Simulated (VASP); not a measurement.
# MgZn2TeSe2 (P-3m1) in VASP: notebook

Runs on MgZn2TeSe2. Level: PBE. Tasks: relaxation of cell and atoms, single point.

Everything below comes from runs of VASP 6.6.1. Logs are shortened: lines on timing, memory, paths and dates and some standing lists are left out, and cuts for length are marked.

**1. The cell of the first run**

The structure is trigonal, space group P-3m1 (No. 164). Conventional cell: a = 4.356 Å, b = 4.356 Å, c = 7.314 Å, α = 90.00°, β = 90.00°, γ = 120.00°. Within 4.4 Å of Mg (site symmetry -3m) lie 6 Se at 3.19 Å and 6 Zn at 3.53 Å and 2 Te at 3.66 Å and 6 Mg at 4.36 Å. Zn (site symmetry 3m) has 4 Se at 2.57 to 2.87 Å and 3 Te at 2.78 Å and 3 Zn at 3.44 Å and 3 Mg at 3.53 Å within 3.6 Å. Within 3.7 Å of Te (site symmetry -3m) lie 6 Zn at 2.78 Å and 6 Se at 3.03 Å and 2 Mg at 3.66 Å. Se (site symmetry 3m) has 4 Zn at 2.57 to 2.87 Å and 3 Te at 3.03 Å and 3 Mg at 3.19 Å within 3.4 Å.

The cell was generated, and may not be a known phase.

**2. Relaxation of cell and atoms, PBE**

INCAR reads:

```
SYSTEM = MgZn2TeSe2
  PREC = Accurate
  ENCUT = 600
  EDIFF = 1E-7
  ISMEAR = 0
  SIGMA = 0.15
  LREAL = .False.
  LASPH = .True.
  NELM = 120
  ALGO = Normal
  ISIF = 3
  LWAVE = .False.
  LCHARG = .False.
  GGA = PE
  IBRION = 2
  NSW = 36
  EDIFFG = -0.08
  GGA_COMPAT = .False.
  NELMIN = 4
```

KPOINTS reads:

```
Automatic mesh
0
Gamma
  3 3 2
  0 0 0
```

POSCAR reads:

```
MgZn2TeSe2
1.0
    4.3559907100      0.0000000000      0.0000000000
   -2.1779953600      3.7723986200      0.0000000000
    0.0000000000      0.0000000000      7.3136574300
Mg Zn Te Se
1 2 1 2
Direct
    0.0000000000      0.0000000000      0.0000000000
    0.3333333300      0.6666666700      0.3393990100
    0.6666666700      0.3333333300      0.6606009900
    0.0000000000      0.0000000000      0.5000000000
    0.3333333300      0.6666666700      0.7311559900
    0.6666666700      0.3333333300      0.2688440100
```

Potentials or basis: VASP PAW PBE potentials, release 64 (Mg, Zn, Te, Se).

Run with:

```bash
$ cat potpaw_PBE.64/Mg/POTCAR potpaw_PBE.64/Zn/POTCAR potpaw_PBE.64/Te/POTCAR potpaw_PBE.64/Se/POTCAR > POTCAR
$ mpirun -np 1 vasp_std > vasp.out
```

OUTCAR:

```text
SYSTEM = MgZn2TeSe2
   PREC = Accurate
   ENCUT = 600
   EDIFF = 1E-7
   ISMEAR = 0
   LREAL = .False.
   LASPH = .True.
   NELM = 120
   ISIF = 3
   GGA = PE
   IBRION = 2
   NSW = 36
   EDIFFG = -0.08
   NELMIN = 4

 ion  position               nearest neighbor table
   1  0.000  0.000  0.000-   5 3.19   6 3.19   6 3.19   5 3.19   6 3.19   5 3.19   4 3.66   4 3.66

   2  0.333  0.667  0.339-   6 2.57   6 2.57   6 2.57   4 2.78   4 2.78   4 2.78   5 2.87
   3  0.667  0.333  0.661-   5 2.57   5 2.57   5 2.57   4 2.78   4 2.78   4 2.78   6 2.87
   4  0.000  0.000  0.500-   2 2.78   3 2.78   3 2.78   2 2.78   3 2.78   2 2.78   5 3.03   6 3.03
                             6 3.03   5 3.03   5 3.03   6 3.03   1 3.66   1 3.66
   5  0.333  0.667  0.731-   3 2.57   3 2.57   3 2.57   2 2.87   4 3.03   4 3.03   4 3.03   1 3.19
                             1 3.19   1 3.19
   6  0.667  0.333  0.269-   2 2.57   2 2.57   2 2.57   3 2.87   4 3.03   4 3.03   4 3.03   1 3.19
                             1 3.19   1 3.19

  LATTYP: Found a hexagonal cell.
 ALAT       =     4.3559907100
 C/A-ratio  =     1.6789882984

  Lattice vectors:

 A1 = (   4.3559907100,   0.0000000000,   0.0000000000)
 A2 = (  -2.1779953600,   3.7723986200,   0.0000000000)
 A3 = (   0.0000000000,   0.0000000000,   7.3136574300)

Analysis of symmetry for initial positions (statically):
=====================================================================
 Subroutine PRICEL returns:
 Original cell was already a primitive cell.

 Routine SETGRP: Setting up the symmetry group for a
 hexagonal supercell.

 Subroutine GETGRP returns: Found 12 space group operations
 (whereof 12 operations were pure point group operations)
 out of a pool of 24 trial point group operations.

The static configuration has the point symmetry D_3d.

Analysis of symmetry for dynamics (positions and initial velocities):
=====================================================================
 Subroutine PRICEL returns:
 Original cell was already a primitive cell.

 Routine SETGRP: Setting up the symmetry group for a
 hexagonal supercell.

 Subroutine GETGRP returns: Found 12 space group operations
 (whereof 12 operations were pure point group operations)
 out of a pool of 24 trial point group operations.

The dynamic configuration has the point symmetry D_3d.

 Subroutine INISYM returns: Found 12 space group operations
 (whereof 12 operations are pure point group operations),
 and found     1 'primitive' translations

----------------------------------------------------------------------------------------

                                     Primitive cell

  volume of cell :     120.1819

  direct lattice vectors                    reciprocal lattice vectors
     4.355990710  0.000000000  0.000000000     0.229568901  0.132541667  0.000000000
    -2.177995360  3.772398620  0.000000000     0.000000000  0.265083333  0.000000000
     0.000000000  0.000000000  7.313657430     0.000000000  0.000000000  0.136730495

  length of vectors
     4.355990710  4.355990718  7.313657430     0.265083334  0.265083333  0.136730495

  position of ions in fractional coordinates (direct lattice)
     0.000000000  0.000000000  0.000000000
     0.333333330  0.666666670  0.339399010
     0.666666670  0.333333330  0.660600990
     0.000000000  0.000000000  0.500000000
     0.333333330  0.666666670  0.731155990
     0.666666670  0.333333330  0.268844010

  ion indices of the primitive-cell ions
   primitive index   ion index
                 1           1
                 2           2
                 3           3
                 4           4
                 5           5
                 6           6

----------------------------------------------------------------------------------------

 KPOINTS: Automatic mesh

Automatic generation of k-mesh.
 Grid dimensions read from file:
 generate k-points for:    3    3    2

 Generating k-lattice:

  Cartesian coordinates                     Fractional coordinates (reciprocal lattice)
     0.076522967  0.044180556  0.000000000     0.333333333 -0.000000000  0.000000000
     0.000000000  0.088361111  0.000000000     0.000000000  0.333333333  0.000000000
     0.000000000  0.000000000  0.068365247     0.000000000  0.000000000  0.500000000

  Length of vectors
     0.088361111  0.088361111  0.068365247

  Shift w.r.t. Gamma in fractional coordinates (k-lattice)
     0.000000000  0.000000000  0.000000000

 Subroutine IBZKPT returns following result:
 ===========================================

 Found      6 irreducible k-points:

 Following reciprocal coordinates:
            Coordinates               Weight
  0.000000  0.000000  0.000000      1.000000
  0.333333  0.000000  0.000000      6.000000
  0.333333  0.333333  0.000000      2.000000
  0.000000  0.000000  0.500000      1.000000
  0.333333  0.000000  0.500000      6.000000
  0.333333  0.333333  0.500000      2.000000
   k-points           NKPTS =      6   k-points in BZ     NKDIM =      6   number of bands    NBANDS=     26
   number of dos      NEDOS =    301   number of ions     NIONS =      6
   total plane-waves  NPLWV =  77760
   dimension x,y,z NGX =    36 NGY =   36 NGZ =   60
   dimension x,y,z NGXF=    72 NGYF=   72 NGZF=  120
   ions per type =               1   2   1   2
   NGX,Y,Z   is equivalent  to a cutoff of  13.74, 13.74, 13.64 a.u.
   NGXF,Y,Z  is equivalent  to a cutoff of  27.48, 27.48, 27.28 a.u.
 SYSTEM =  MgZn2TeSe2
   PREC   = accura    normal or accurate (medium, high low for compatibility)
   ISTART =      0    job   : 0-new  1-cont  2-samecut
   ICHARG =      2    charge: 1-file 2-atom 10-const
   ISPIN  =      1    spin polarized calculation?
   LNONCOLLINEAR =      F non collinear calculations
   LSORBIT =      F    spin-orbit coupling
   LASPH  =      T    aspherical Exc in radial PAW
   ENCUT  =  600.0 eV  44.10 Ry    6.64 a.u.   8.70  8.70 14.61*2*pi/ulx,y,z
   NELM   =    120;   NELMIN=  4; NELMDL= -5     # of ELM steps
   EDIFF  = 0.1E-06   stopping-criterion for ELM
   LREAL  =      F    real-space projection
   EDIFFG = -.8E-01   stopping-criterion for IOM
   NSW    =     36    number of steps for IOM
   IBRION =      2    ionic relax: 0-MD 1-quasi-New 2-CG
   NFREE  =      1    steps in history (QN), initial steepest desc. (CG)
   ISIF   =      3    stress and relaxation
   ISYM   =      2    0-nonsym 1-usesym 2-fastsym
   POTIM  = 0.5000    time-step for ionic-motion
   TEBEG  =    0.0;   TEEND  =   0.0 temperature during run
   PSTRESS=    0.0 pullay stress
   NELECT =      44.0000    total number of electrons
   NUPDOWN=      -1.0000    fix difference up-down
   EMIN   =  10.00;   EMAX   =-10.00  energy-range for DOS
   EFERMI =   0.00;   METHOD = LEGACY
   ISMEAR =     0;   SIGMA  =   0.15  broadening in eV -4-tet -1-fermi 0-gaus
   EFERMI_NEDOS =   21; number of points for ismear=-14 and -15
   IALGO  =     38    algorithm
   IMIX   =      4    mixing-type and parameters
     AMIX     =   0.40;   BMIX     =  1.00
     AMIX_MAG =   1.60;   BMIX_MAG =  1.00
  volume/ion in A,a.u.               =      20.03       135.17
  Fermi-wavevector in a.u.,A,eV,Ry     =   1.171150  2.213153 18.661660  1.371593
  Thomas-Fermi vector in A             =   2.307598
   LORBIT       =      0    0 simple, 1 ext, 2 COOP (PROOUT), +10 PAW based schemes
   GGA     = PE    functional components
   LHFCALC =     F    Hartree Fock is set to
   AEXX    =    0.0000 exact exchange contribution
   IVDW    =     0    specifies the selected vdW correction
   LEPSILON=     F    determine dielectric tensor
   LRPA    =     F    only Hartree local field effects (RPA)
 conjugate gradient relaxation of ions
 non-spin polarized calculation
 Gauss-broadening in eV      SIGMA  =   0.15
  energy-cutoff  :      600.00
  volume of cell :      120.18
 maximum number of plane-waves:      4013
 NGX is ok and might be reduce to    36

--------------------------------------- Ionic step        1  -------------------------------------------

 number of electron      44.0000020 magnetization

 Free energy of the ion-electron system (eV)
  ---------------------------------------------------
  ext. energy  EPLUGINS =         0.00000000
  ---------------------------------------------------
  free energy    TOTEN  =       -12.06976712 eV

  energy without entropy =      -11.97308314  energy(sigma->0) =      -12.02142513

------------------------ aborting loop because EDIFF is reached ----------------------------------------

  FORCE on cell =-STRESS in cart. coord.  units (eV):
  Direction    XX          YY          ZZ          XY          YZ          ZX
  --------------------------------------------------------------------------------------
  -------------------------------------------------------------------------------------
  Total       10.5839665     10.5839665     11.1631649     -0.0000000     -0.0000000     -0.0000000
  in kB      141.0976896    141.0976901    148.8191383     -0.0000002     -0.0000000     -0.0000000
  external PRESSURE =     143.6715060 kB  Pullay stress =       0.0000000 kB
[... 101 lines left out ...]
  FREE ENERGIE OF THE ION-ELECTRON SYSTEM (eV)
  ---------------------------------------------------
  free  energy   TOTEN  =       -13.7109986749 eV

  energy  without entropy=      -13.6304095327  energy(sigma->0) =      -13.67070410

 E-fermi :   5.6906     XC(G=0): -10.5525

 val. band max:        5.0548500185   @ k =   0.3333   0.0000   0.5000
 cond. band min:       5.7087852404   @ k =   0.3333   0.0000   0.0000
 fundamental gap:      0.6539352219
 Fermi energy:         5.6906362684

 k-point     1 :       0.0000    0.0000    0.0000
  band No.  band energies     occupation
      1      -9.3889      2.00000
      2      -7.6996      2.00000
      3      -7.2769      2.00000
      4      -2.0340      2.00000
      5      -1.9533      2.00000
      6      -1.9533      2.00000
[... 163 lines left out ...]
     25       9.3984      0.00000
     26       9.8229      0.00000

 E-fermi :   4.2687     XC(G=0): -10.0249

 val. band max:        4.2556620701   @ k =   0.0000   0.0000   0.0000
 cond. band min:       4.3469855938   @ k =   0.3333   0.0000   0.0000
 fundamental gap:      0.0913235237
 Fermi energy:         4.2686699101

 k-point     1 :       0.0000    0.0000    0.0000
  band No.  band energies     occupation
      1      -9.3211      2.00000
      2      -8.4271      2.00000
      3      -7.3920      2.00000
      4      -2.8878      2.00000
      5      -2.8878      2.00000
      6      -2.8400      2.00000
[... 163 lines left out ...]
     25       8.9063      0.00000
     26       9.5660      0.00000

[... ionic steps 4 to 11 ...]

--------------------------------------- Ionic step       12  -------------------------------------------

 number of electron      44.0000010 magnetization

------------------------ aborting loop because EDIFF is reached ----------------------------------------
[... 75 lines left out ...]
--------------------------------------- Ionic step       14  -------------------------------------------

 number of electron      43.9999994 magnetization

 Free energy of the ion-electron system (eV)
  ---------------------------------------------------
  ext. energy  EPLUGINS =         0.00000000
  ---------------------------------------------------
  free energy    TOTEN  =       -16.56092611 eV

  energy without entropy =      -16.51547748  energy(sigma->0) =      -16.53820180

 E-fermi :   4.0757     XC(G=0):  -9.8238

 val. band max:        3.6197132721   @ k =   0.3333   0.0000   0.5000
 cond. band min:       4.0927891314   @ k =   0.0000   0.0000   0.0000
 fundamental gap:      0.4730758593
 Fermi energy:         4.0756555237

 k-point     1 :       0.0000    0.0000    0.0000
  band No.  band energies     occupation
      1      -9.4925      2.00000
      2      -8.8839      2.00000
      3      -7.6249      2.00000
      4      -3.1492      2.00000
      5      -3.1492      2.00000
      6      -3.1053      2.00000
[... 196 lines left out ...]
  FREE ENERGIE OF THE ION-ELECTRON SYSTEM (eV)
  ---------------------------------------------------
  free  energy   TOTEN  =       -16.5609261095 eV

  energy  without entropy=      -16.5154774805  energy(sigma->0) =      -16.53820180

 reached required accuracy - stopping structural energy minimisation
```

Run time: 4.7 min. Hardware: 1 thread of Intel Xeon 8481C, shared host; peak memory 0.3 GiB.

Results:

```yaml
Free_energy: -16.5609 eV
Relaxed_volume: 21.85 Å³/atom
Relaxed_cell: a = 3.986 Å, b = 3.986 Å, c = 9.526 Å, α = 90.00°, β = 90.00°, γ = 120.00°
Space_group_after_relaxing_to_0.1_Å: P-3m1 (No. 164)
Energy_gained_by_relaxing: 748.5 meV/atom
Ionic_steps: 14
Pressure_after_relaxing: 0.0 GPa
Largest_force_after_relaxing: 0.061 eV/Å
Band_gap_on_the_k_mesh: 0.01 eV (least direct gap 0.37 eV)
```

Forces on the atoms (eV/Å):
```
Mg   0.000  0.000  0.000
Zn   0.000  0.000 -0.010
Zn   0.000  0.000  0.010
Te   0.000  0.000  0.000
Se   0.000  0.000 -0.061
Se   0.000  0.000  0.061
```

Step by step:
| step | energy change (eV) | largest force (eV/Å) | pressure (GPa) | volume (Å³) |
| --- | --- | --- | --- | --- |
| 1 | 0.0000 | 3.6148 | 14.37 | 120.18 |
| 2 | -1.6217 | 1.5838 | -3.95 | 154.21 |
| 3 | -1.6412 | 1.7662 | -2.72 | 149.60 |
| 4 | -2.2317 | 1.6580 | -2.63 | 146.22 |
| 5 | -3.7442 | 1.0970 | -1.12 | 135.41 |
| 6 | -1.8160 | 4.3268 | 18.29 | 111.56 |
| 7 | -4.2546 | 0.4264 | 0.25 | 130.50 |
| 8 | -4.3452 | 0.3967 | 2.80 | 125.47 |
| 9 | -4.3599 | 0.1736 | 2.08 | 126.70 |
| 10 | -4.4182 | 0.4717 | -1.62 | 135.22 |
| 11 | -4.4343 | 0.3870 | -0.57 | 132.50 |
| 12 | -4.4766 | 0.2809 | -0.15 | 131.43 |
| 13 | -4.4804 | 0.2370 | 0.04 | 131.02 |
| 14 | -4.4912 | 0.0610 | -0.01 | 131.10 |

Final structure:
```
Mg Zn Te Se
1.0
     3.98645    0.00000    0.00000
    -1.99323    3.45237    0.00000
     0.00000    0.00000    9.52563
Mg Zn Te Se
1 2 1 2
Direct
  0.00000 0.00000 0.00000
  0.33333 0.66667 0.31538
  0.66667 0.33333 0.68461
  0.00000 0.00000 0.50000
  0.33333 0.66667 0.83772
  0.66667 0.33333 0.16228
```

Levels at points of the mesh, in eV from the valence-band top:
```csv
k point,band 18,band 19,band 20,band 21,band 22,band 23,band 24,band 25,band 26
"(0.00, 0.00, 0.00)",-1.13,-1.13,-0.61,0.00,0.00,0.37,2.30,3.22,4.49
"(0.00, 0.00, 0.50)",-1.44,-1.14,-1.14,0.00,0.00,1.86,2.03,3.02,4.10
```

Caveat: the k points lie up to 0.61 Å⁻¹ apart in the final cell; semilocal functionals underestimate gaps, and a narrow one can read as zero; a cell axis changed by over 15 % at a fixed basis, so the end point is rough; spin-orbit coupling is left out, which moves the levels of the heavy elements; the relaxation stopped at a loose force limit of 0.08 eV/Å, so its end isn't a converged minimum. A k mesh can miss the band edges.

**3. Single point, PBE**

This run uses another cell than the first one, of 21.57 Å³/atom.

INCAR reads:

```
ALGO     = Normal         # electronic algorithm
EDIFF    = 1E-6           # SCF threshold, eV
ENCUT    = 600            # plane-wave cutoff, eV
GGA      = PE             # functional
GGA_COMPAT= False        
ISIF     = 2              # what is computed and relaxed
ISMEAR   = 0              # smearing method
LASPH    = True           # aspherical terms in the spheres
LCHARG   = False          # write CHGCAR
LREAL    = False          # projectors in reciprocal space
LWAVE    = False          # write WAVECAR
NBANDS   = 31             # bands
NELM     = 120            # most SCF steps
PREC     = Accurate       # precision mode
SIGMA    = 0.15           # smearing width, eV
```

KPOINTS reads:

```
k-points
0
Gamma
  4 4 2
```

POSCAR reads:

```
MgZn2TeSe2
1.0
    3.9168407075      0.0000000000      0.0000000000
   -1.9584203537      3.3920835553      0.0000000000
    0.0000000000      0.0000000000      9.7416631203
Mg Zn Te Se
1 2 1 2
Direct
    0.0000000000      0.0000000000      0.0000000000
    0.6666666667      0.3333333333      0.6839095529
    0.3333333333      0.6666666667      0.3160904471
    0.0000000000      0.0000000000      0.5000000000
    0.3333333333      0.6666666667      0.8355671095
    0.6666666667      0.3333333333      0.1644328905
```

Potentials or basis: VASP PAW PBE potentials, release 64 (Mg, Zn, Te, Se).

Run with:

```bash
$ cat potpaw_PBE.64/Mg/POTCAR potpaw_PBE.64/Zn/POTCAR potpaw_PBE.64/Te/POTCAR potpaw_PBE.64/Se/POTCAR > POTCAR
$ mpirun -np 1 vasp_std > vasp.out
```

Wall time 44 s (1 thread of Intel Xeon 8481C, shared host); peak memory 0.3 GiB.

The run converged. Its results:

| Item | Value |
| --- | --- |
| Free energy | -17.2274 eV |
| Pressure | 0.0 GPa |
| Largest force | 0.027 eV/Å |
| Band gap on the k mesh | zero (bands 22 and 23 overlap by 1.00 eV) |

Forces on the atoms (eV/Å):
```
Mg   0.000  0.000  0.000
Zn   0.000  0.000 -0.021
Zn   0.000  0.000  0.021
Te   0.000  0.000  0.000
Se   0.000  0.000  0.027
Se   0.000  0.000 -0.027
```

Stress tensor (GPa, compression positive):
```
 0.02  0.00  0.00
 0.00  0.02  0.00
 0.00  0.00 -0.10
```

Levels at points of the mesh, in eV from the Fermi level:
| k point | band 18 | band 19 | band 20 | band 21 | band 22 | band 23 | band 24 | band 25 | band 26 | band 27 |
| --- | --- | --- | --- | --- | --- | --- | --- | --- | --- | --- |
| (0.00, 0.00, 0.00) | -0.97 | -0.97 | -0.81 | 0.25 | 0.25 | 0.54 | 2.56 | 3.56 | 4.81 | 4.81 |
| (0.50, 0.00, 0.00) | -2.60 | -2.44 | -1.82 | -1.72 | -0.97 | -0.74 | 2.11 | 2.72 | 3.83 | 4.59 |
| (0.00, 0.00, 0.50) | -1.24 | -0.97 | -0.97 | 0.26 | 0.26 | 2.05 | 2.21 | 3.37 | 4.46 | 4.46 |
| (0.50, 0.00, 0.50) | -3.26 | -2.36 | -2.23 | -0.72 | -0.50 | 0.02 | 0.88 | 2.83 | 4.32 | 4.43 |

Caveat: the k points lie up to 0.46 Å⁻¹ apart, too coarse for converged energies and pressures of a metal; spin-orbit coupling is left out, which moves the levels of the heavy elements.

The gap in the log of VASP goes by the Fermi energy; the results here count the filled bands.